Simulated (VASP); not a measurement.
# Ti12B in VASP: relaxation of the atoms with PBE

Aim: the relaxation of the atoms of Ti12B with PBE.

All numbers are computed with VASP 6.6.1; they aren't measurements. Logs are shortened: lines on timing, memory, paths and dates and some standing lists are left out, and cuts for length are marked.

## (1) The cell of the first run

The cell holds a slab with vacuum, 13 atoms: a = 5.900 Å, b = 5.900 Å, c = 15.685 Å, α = 90.00°, β = 90.00°, γ = 60.00°.

## (2) Relaxation of the atoms, PBE

Contents of INCAR:

```
PREC = Accurate
ENCUT = 520
EDIFF = 1E-7
ISMEAR = -1
SIGMA = 0.05
LREAL = False
LASPH = True
NELM = 80
ALGO = Normal
ISIF = 2
LWAVE = False
LCHARG = False
GGA = PE
IBRION = 2
NSW = 45
EDIFFG = -0.08
KPAR = 2
```

Contents of KPOINTS:

```
Automatic mesh
0
Gamma
  3 3 1
```

Contents of POSCAR:

```
Ti12B
1.0
    5.9000000000      0.0000000000      0.0000000000
    2.9500000000      5.1095500000      0.0000000000
    0.0000000000      0.0000000000     15.6846000000
Ti B
12 1
Selective dynamics
Direct
    0.0000000000      0.0000000000      0.0637568000  F F F
    0.5000000000      0.0000000000      0.0637568000  F F F
    0.0000000000      0.5000000000      0.0637568000  F F F
    0.5000000000      0.5000000000      0.0637568000  F F F
   -0.1666667000      0.3333333000      0.2130944000  T T T
    0.3333333000      0.3333333000      0.2130944000  T T T
   -0.1666667000      0.8333333000      0.2130944000  T T T
    0.3333333000      0.8333333000      0.2130944000  T T T
    0.0000000000      0.0000000000      0.3624319000  T T T
    0.5000000000      0.0000000000      0.3624319000  T T T
    0.0000000000      0.5000000000      0.3624319000  T T T
    0.5000000000      0.5000000000      0.3624319000  T T T
    0.1741742000      0.6539604000      0.4822947000  T T T
```

Potentials or basis: VASP PAW PBE potentials, release 64 (Ti_sv, B).

The run is started by

```console
$ cat potpaw_PBE.64/Ti_sv/POTCAR potpaw_PBE.64/B/POTCAR > POTCAR
$ mpirun -np 4 vasp_std > vasp.out
```

OUTCAR:

```text
PREC = Accurate
   ENCUT = 520
   EDIFF = 1E-7
   ISMEAR = -1
   LREAL = False
   LASPH = True
   NELM = 80
   ISIF = 2
   GGA = PE
   IBRION = 2
   NSW = 45
   EDIFFG = -0.08

 ion  position               nearest neighbor table
   1  0.000  0.000  0.064-   8 2.90   5 2.90   7 2.90
   2  0.500  0.000  0.064-   7 2.90   6 2.90   8 2.90
   3  0.000  0.500  0.064-   6 2.90   7 2.90   5 2.90
   4  0.500  0.500  0.064-   5 2.90   8 2.90   6 2.90
   5  0.833  0.333  0.213-  12 2.90   9 2.90  11 2.90   4 2.90   1 2.90   3 2.90
   6  0.333  0.333  0.213-  11 2.90  10 2.90  12 2.90   3 2.90   2 2.90   4 2.90
   7  0.833  0.833  0.213-  10 2.90  11 2.90   9 2.90   2 2.90   3 2.90   1 2.90
   8  0.333  0.833  0.213-   9 2.90  12 2.90  10 2.90   1 2.90   4 2.90   2 2.90
   9  0.000  0.000  0.362-   8 2.90   5 2.90   7 2.90
  10  0.500  0.000  0.362-   7 2.90   6 2.90   8 2.90
  11  0.000  0.500  0.362-  13 2.52   6 2.90   7 2.90   5 2.90
  12  0.500  0.500  0.362-  13 2.51   5 2.90   8 2.90   6 2.90
  13  0.174  0.654  0.482-  12 2.51  11 2.52

  LATTYP: Found a hexagonal cell.
 ALAT       =     5.9000001019
 C/A-ratio  =     2.6584067337

  Lattice vectors:

 A1 = (  -2.9500000000,  -5.1095500000,   0.0000000000)
 A2 = (   5.9000000000,   0.0000000000,   0.0000000000)
 A3 = (   0.0000000000,   0.0000000000,  15.6846000000)

Analysis of symmetry for initial positions (statically):
=====================================================================
 Subroutine PRICEL returns:
 Original cell was already a primitive cell.

 Routine SETGRP: Setting up the symmetry group for a
 hexagonal supercell.

 Subroutine GETGRP returns: Found  1 space group operations
 (whereof  1 operations were pure point group operations)
 out of a pool of 24 trial point group operations.

The static configuration has the point symmetry C_1 .

Analysis of symmetry for dynamics (positions and initial velocities):
=====================================================================
 Subroutine PRICEL returns:
 Original cell was already a primitive cell.

 Routine SETGRP: Setting up the symmetry group for a
 hexagonal supercell.

 Subroutine GETGRP returns: Found  1 space group operations
 (whereof  1 operations were pure point group operations)
 out of a pool of 24 trial point group operations.

The dynamic configuration has the point symmetry C_1 .

Analysis of constrained symmetry for selective dynamics:
=====================================================================
 Subroutine PRICEL returns:
 Original cell was already a primitive cell.

 Routine SETGRP: Setting up the symmetry group for a
 hexagonal supercell.

 Subroutine GETGRP returns: Found  1 space group operations
 (whereof  1 operations were pure point group operations)
 out of a pool of 24 trial point group operations.

The constrained configuration has the point symmetry C_1 .

 Subroutine INISYM returns: Found  1 space group operations
 (whereof  1 operations are pure point group operations),
 and found     1 'primitive' translations

----------------------------------------------------------------------------------------

                                     Primitive cell

  volume of cell :     472.8334

  direct lattice vectors                    reciprocal lattice vectors
     5.900000000  0.000000000  0.000000000     0.169491525 -0.097855976  0.000000000
     2.950000000  5.109550000  0.000000000     0.000000000  0.195711951  0.000000000
     0.000000000  0.000000000 15.684600000     0.000000000  0.000000000  0.063756806

  length of vectors
     5.900000000  5.900000102 15.684600000     0.195711955  0.195711951  0.063756806

  position of ions in fractional coordinates (direct lattice)
     0.000000000  0.000000000  0.063756800
     0.500000000  0.000000000  0.063756800
     0.000000000  0.500000000  0.063756800
     0.500000000  0.500000000  0.063756800
     0.833333300  0.333333300  0.213094400
     0.333333300  0.333333300  0.213094400
     0.833333300  0.833333300  0.213094400
     0.333333300  0.833333300  0.213094400
     0.000000000  0.000000000  0.362431900
     0.500000000  0.000000000  0.362431900
     0.000000000  0.500000000  0.362431900
     0.500000000  0.500000000  0.362431900
     0.174174200  0.653960400  0.482294700

  ion indices of the primitive-cell ions
   primitive index   ion index
                 1           1
                 2           2
                 3           3
                 4           4
                 5           5
                 6           6
                 7           7
                 8           8
                 9           9
                10          10
                11          11
                12          12
                13          13

----------------------------------------------------------------------------------------

 KPOINTS: Automatic mesh

Automatic generation of k-mesh.
 Grid dimensions read from file:
 generate k-points for:    3    3    1

 Generating k-lattice:

  Cartesian coordinates                     Fractional coordinates (reciprocal lattice)
     0.056497175 -0.032618659  0.000000000     0.333333333  0.000000000  0.000000000
     0.000000000  0.065237317  0.000000000     0.000000000  0.333333333  0.000000000
     0.000000000  0.000000000  0.063756806     0.000000000  0.000000000  1.000000000

  Length of vectors
     0.065237318  0.065237317  0.063756806

  Shift w.r.t. Gamma in fractional coordinates (k-lattice)
     0.000000000  0.000000000  0.000000000

 Subroutine IBZKPT returns following result:
 ===========================================

 Found      5 irreducible k-points:

 Following reciprocal coordinates:
            Coordinates               Weight
  0.000000  0.000000  0.000000      1.000000
  0.333333  0.000000  0.000000      2.000000
  0.333333  0.333333  0.000000      2.000000
  0.000000  0.333333  0.000000      2.000000
 -0.333333  0.333333  0.000000      2.000000
   k-points           NKPTS =      5   k-points in BZ     NKDIM =      5   number of bands    NBANDS=     88
   number of dos      NEDOS =    301   number of ions     NIONS =     13
   total plane-waves  NPLWV = 276480
   dimension x,y,z NGX =    48 NGY =   48 NGZ =  120
   dimension x,y,z NGXF=    96 NGYF=   96 NGZF=  240
   ions per type =              12   1
   NGX,Y,Z   is equivalent  to a cutoff of  13.53, 13.53, 12.72 a.u.
   NGXF,Y,Z  is equivalent  to a cutoff of  27.05, 27.05, 25.44 a.u.
 SYSTEM =  unknown system
   PREC   = accura    normal or accurate (medium, high low for compatibility)
   ISTART =      0    job   : 0-new  1-cont  2-samecut
   ICHARG =      2    charge: 1-file 2-atom 10-const
   ISPIN  =      1    spin polarized calculation?
   LNONCOLLINEAR =      F non collinear calculations
   LSORBIT =      F    spin-orbit coupling
   LASPH  =      T    aspherical Exc in radial PAW
   ENCUT  =  520.0 eV  38.22 Ry    6.18 a.u.  10.97 10.97 29.16*2*pi/ulx,y,z
   NELM   =     80;   NELMIN=  2; NELMDL= -5     # of ELM steps
   EDIFF  = 0.1E-06   stopping-criterion for ELM
   LREAL  =      F    real-space projection
   EDIFFG = -.8E-01   stopping-criterion for IOM
   NSW    =     45    number of steps for IOM
   IBRION =      2    ionic relax: 0-MD 1-quasi-New 2-CG
   NFREE  =      1    steps in history (QN), initial steepest desc. (CG)
   ISIF   =      2    stress and relaxation
   ISYM   =      2    0-nonsym 1-usesym 2-fastsym
   POTIM  = 0.5000    time-step for ionic-motion
   TEBEG  =    0.0;   TEEND  =   0.0 temperature during run
   PSTRESS=    0.0 pullay stress
   NELECT =     147.0000    total number of electrons
   NUPDOWN=      -1.0000    fix difference up-down
   EMIN   =  10.00;   EMAX   =-10.00  energy-range for DOS
   EFERMI =   0.00;   METHOD = LEGACY
   ISMEAR =    -1;   SIGMA  =   0.05  broadening in eV -4-tet -1-fermi 0-gaus
   EFERMI_NEDOS =   21; number of points for ismear=-14 and -15
   IALGO  =     38    algorithm
   IMIX   =      4    mixing-type and parameters
     AMIX     =   0.40;   BMIX     =  1.00
     AMIX_MAG =   1.60;   BMIX_MAG =  1.00
  volume/ion in A,a.u.               =      36.37       245.45
  Fermi-wavevector in a.u.,A,eV,Ry     =   1.109033  2.095769 16.734551  1.229955
  Thomas-Fermi vector in A             =   2.245568
   LORBIT       =      0    0 simple, 1 ext, 2 COOP (PROOUT), +10 PAW based schemes
   GGA     = PE    functional components
   LHFCALC =     F    Hartree Fock is set to
   AEXX    =    0.0000 exact exchange contribution
   IVDW    =     0    specifies the selected vdW correction
   LEPSILON=     F    determine dielectric tensor
   LRPA    =     F    only Hartree local field effects (RPA)
 conjugate gradient relaxation of ions
 non-spin polarized calculation
  energy-cutoff  :      520.00
  volume of cell :      472.83
 maximum number of plane-waves:     12733
 NGX is ok and might be reduce to    48

--------------------------------------- Ionic step        1  -------------------------------------------

 number of electron     146.9999993 magnetization

 Free energy of the ion-electron system (eV)
  ---------------------------------------------------
  ext. energy  EPLUGINS =         0.00000000
  ---------------------------------------------------
  free energy    TOTEN  =       -90.99068933 eV

  energy without entropy =      -90.73132767  energy(sigma->0) =      -90.86100850

------------------------ aborting loop because EDIFF is reached ----------------------------------------

  FORCE on cell =-STRESS in cart. coord.  units (eV):
  Direction    XX          YY          ZZ          XY          YZ          ZX
  --------------------------------------------------------------------------------------
  -------------------------------------------------------------------------------------
  Total      -10.8161717    -10.7246852    -11.7843025      0.0058168      0.0697420     -0.0084708
  in kB      -36.6501743    -36.3401759    -39.9306474      0.0197100      0.2363179     -0.0287031
  external PRESSURE =     -37.6403325 kB  Pullay stress =       0.0000000 kB
[... 122 lines left out ...]
  FREE ENERGIE OF THE ION-ELECTRON SYSTEM (eV)
  ---------------------------------------------------
  free  energy   TOTEN  =       -91.3561915654 eV

  energy  without entropy=      -91.1398080713  energy(sigma->0) =      -91.24799982

[... ionic steps 4 to 16 ...]

--------------------------------------- Ionic step       17  -------------------------------------------

 number of electron     147.0000001 magnetization

------------------------ aborting loop because EDIFF is reached ----------------------------------------
[... 89 lines left out ...]
--------------------------------------- Ionic step       19  -------------------------------------------

 number of electron     146.9999998 magnetization

 Free energy of the ion-electron system (eV)
  ---------------------------------------------------
  ext. energy  EPLUGINS =         0.00000000
  ---------------------------------------------------
  free energy    TOTEN  =       -92.35286957 eV

  energy without entropy =      -92.12518945  energy(sigma->0) =      -92.23902951

 E-fermi :   1.3057     XC(G=0):  -6.4621

 val. band max:        1.2218218900   @ k =  -0.3333   0.3333   0.0000
 cond. band min:       1.3094931045   @ k =   0.0000   0.0000   0.0000
 fundamental gap:      0.0876712145
 Fermi energy:         1.3057365271

 k-point     1 :       0.0000    0.0000    0.0000
  band No.  band energies     occupation
      1     -55.6597      2.00000
      2     -55.5816      2.00000
      3     -55.5092      2.00000
      4     -55.5076      2.00000
      5     -55.4936      2.00000
      6     -55.3375      2.00000
[... 77 lines left out ...]
     84       2.2895      0.00000
     85       2.2961      0.00000

 k-point     2 :       0.3333    0.0000    0.0000
  band No.  band energies     occupation
      1     -55.6584      2.00000
      2     -55.5630      2.00000
      3     -55.5244      2.00000
      4     -55.5089      2.00000
      5     -55.4963      2.00000
      6     -55.3246      2.00000
[... 77 lines left out ...]
     84       2.0951      0.00000
     85       2.2042      0.00000

 k-point     3 :       0.3333    0.3333    0.0000
  band No.  band energies     occupation
      1     -55.6584      2.00000
      2     -55.5629      2.00000
      3     -55.5245      2.00000
      4     -55.5088      2.00000
      5     -55.4963      2.00000
      6     -55.3245      2.00000
[... 77 lines left out ...]
     84       2.0949      0.00000
     85       2.2045      0.00000

 k-point     4 :       0.0000    0.3333    0.0000
  band No.  band energies     occupation
      1     -55.6584      2.00000
      2     -55.5629      2.00000
      3     -55.5251      2.00000
      4     -55.5077      2.00000
      5     -55.4969      2.00000
      6     -55.3243      2.00000
[... 77 lines left out ...]
     84       2.0927      0.00000
     85       2.2112      0.00000

 k-point     5 :      -0.3333    0.3333    0.0000
  band No.  band energies     occupation
      1     -55.6577      2.00000
      2     -55.5394      2.00000
      3     -55.5361      2.00000
      4     -55.5253      2.00000
      5     -55.4920      2.00000
      6     -55.3127      2.00000
[... 77 lines left out ...]
     84       2.0060      0.00000
     85       2.2415      0.00000
 [bands above 85 left out]

------------------------ aborting loop because EDIFF is reached ----------------------------------------

  FORCE on cell =-STRESS in cart. coord.  units (eV):
  Direction    XX          YY          ZZ          XY          YZ          ZX
  --------------------------------------------------------------------------------------
  -------------------------------------------------------------------------------------
  Total       -4.0598696     -4.3640957     -0.4629155     -0.0127814      0.0443228     -0.0077690
  in kB      -13.7567092    -14.7875673     -1.5685710     -0.0433093      0.1501860     -0.0263248
  external PRESSURE =     -10.0376159 kB  Pullay stress =       0.0000000 kB
[... 28 lines left out ...]
  FREE ENERGIE OF THE ION-ELECTRON SYSTEM (eV)
  ---------------------------------------------------
  free  energy   TOTEN  =       -92.3528695650 eV

  energy  without entropy=      -92.1251894472  energy(sigma->0) =      -92.23902951

 reached required accuracy - stopping structural energy minimisation
```

Wall time 52 min (4 MPI ranks of Intel Xeon Platinum 8259CL at 2.50GHz (Skylake/Cascade Lake), shared host); peak memory 0.46 GiB.

What came out:

```yaml
Free_energy: -92.3529 eV
Energy_gained_by_relaxing: 104.8 meV/atom
Ionic_steps: 19
Band_gap_on_the_k_mesh: zero (an odd number of electrons rules out a gap without spin polarisation)
```

Step by step:
| step | energy change (eV) | largest force on free atoms (eV/Å) | pressure (GPa) |
| --- | --- | --- | --- |
| 1 | 0.0000 | 2.8027 | -3.76 |
| 2 | -0.5495 | 2.4401 | -3.60 |
| 3 | -0.3655 | 3.8499 | -0.95 |
| 4 | -0.9324 | 1.4610 | -3.15 |
| 5 | -1.0010 | 0.9827 | -2.44 |
| 6 | -1.0182 | 0.5400 | -2.73 |
| 7 | -1.0188 | 0.5910 | -2.68 |
| 8 | -1.0890 | 0.4216 | -2.60 |
| 9 | -1.1597 | 1.0563 | -2.33 |
| 10 | -1.2081 | 0.7369 | -2.30 |
| 11 | -1.2589 | 0.4654 | -2.19 |
| 12 | -1.2931 | 0.2511 | -2.00 |
| 13 | -1.3141 | 0.3609 | -1.67 |
| 14 | -1.3343 | 0.2206 | -1.55 |
| 15 | -1.3390 | 0.2144 | -1.45 |
| 16 | -1.3488 | 0.1710 | -1.37 |
| 17 | -1.3579 | 0.1773 | -1.17 |
| 18 | -1.3619 | 0.1128 | -0.96 |
| 19 | -1.3622 | 0.0782 | -1.00 |

Final structure:
```cif
data_structure
_symmetry_space_group_name_H-M 'P 1'
_symmetry_Int_Tables_number 1
_cell_length_a 5.9000
_cell_length_b 5.9000
_cell_length_c 15.6846
_cell_angle_alpha 90.000
_cell_angle_beta 90.000
_cell_angle_gamma 60.000
_cell_volume 472.83
loop_
_atom_site_label
_atom_site_type_symbol
_atom_site_fract_x
_atom_site_fract_y
_atom_site_fract_z
_atom_site_occupancy
Ti1 Ti 0.00000 0.00000 0.06376 1
Ti2 Ti 0.50000 0.00000 0.06376 1
Ti3 Ti 0.00000 0.50000 0.06376 1
Ti4 Ti 0.50000 0.50000 0.06376 1
Ti5 Ti 0.83366 0.33275 0.19705 1
Ti6 Ti 0.33936 0.32121 0.20472 1
Ti7 Ti 0.82035 0.84014 0.20574 1
Ti8 Ti 0.33947 0.84017 0.20563 1
Ti9 Ti 0.00616 0.98812 0.34995 1
Ti10 Ti 0.49911 0.00158 0.35885 1
Ti11 Ti 0.00548 0.50231 0.34878 1
Ti12 Ti 0.49256 0.50235 0.34865 1
B1 B 0.17032 0.66031 0.43380 1
```

Levels at points of the mesh, in eV from the Fermi level:
```
           k point  band 68  band 69  band 70  band 71  band 72  band 73  band 74  band 75  band 76  band 77
(0.00, 0.00, 0.00)    -0.13    -0.11    -0.10     0.00     0.27     0.29     0.29     0.68     0.68     0.72
```

Caveat: the k points lie up to 0.41 Å⁻¹ apart, too coarse for converged energies and pressures of a metal; there is no dipole correction, which matters where the two faces differ.

The gap in the log of VASP goes by the Fermi energy; the results here count the filled bands.